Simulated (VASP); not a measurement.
Wanted: the native input for a VASP 6.6.1 run.

```yaml
Task: single point
Functional: PBE
Potentials_or_basis: VASP PAW PBE potentials, release 64 (Si, Te, S)
Cutoff: 500 eV
k_mesh: 3 × 4 × 3
Occupations: gaussian, width 0.2 eV
Spin: no spin polarisation
Dipole_correction: no
Further_INCAR_settings: ALGO = Normal; EDIFF = 1e-06; NBANDS = 28
```

The structure of Si2Te4S lies in POSCAR:

```
Si2Te4S
1.0
    6.8891964553      0.0000000000     -0.0287761934
    0.0000000000      3.9064919806      0.0000000000
   -2.2012460833      0.0000000000      6.7866583423
Si Te S
2 4 1
Direct
    0.5000000000      0.0000000000      0.5000000000
    0.0000000000      0.5000000000      0.5000000000
    0.2485591538      0.0000000000      0.7322372441
    0.2606674082      0.5000000000      0.2616596658
    0.7514408462      0.0000000000      0.2677627559
    0.7393325918      0.5000000000      0.7383403342
    0.0000000000      0.0000000000      0.0000000000
```

The cell was generated, and may not be a known phase.

One way to write it, as run:

INCAR

```
SYSTEM = Si2Te4S
  PREC = Accurate
  ENCUT = 500
  EDIFF = 1E-6
  ISMEAR = 0
  SIGMA = 0.2
  LREAL = .FALSE.
  LASPH = .TRUE.
  NELM = 120
  ALGO = Normal
  ISIF = 2
  LWAVE = .FALSE.
  LCHARG = .FALSE.
  GGA = PE
  NBANDS = 28
  GGA_COMPAT = .FALSE.
```

KPOINTS

```
Automatic mesh
0
G
  3 4 3
  0 0 0
```

Potentials or basis: VASP PAW PBE potentials, release 64 (Si, Te, S).

Launch:

```bash
$ cat potpaw_PBE.64/Si/POTCAR potpaw_PBE.64/Te/POTCAR potpaw_PBE.64/S/POTCAR > POTCAR
$ mpirun -np 1 vasp_std > vasp.out
```

It gave:

* Pressure: 0.2 GPa
* Largest force: 0.064 eV/Å
* Band gap on the k mesh: zero (bands 19 and 20 overlap by 0.93 eV)

Caveat: the k points lie up to 0.40 Å⁻¹ apart, too coarse for converged energies and pressures of a metal; spin-orbit coupling is left out, which moves the levels of the heavy elements.

Wall time 82 s on 1 thread of Intel(R) Xeon(R) Processor (Emerald Rapids), with other jobs on the host, peak memory 0.29 GiB.
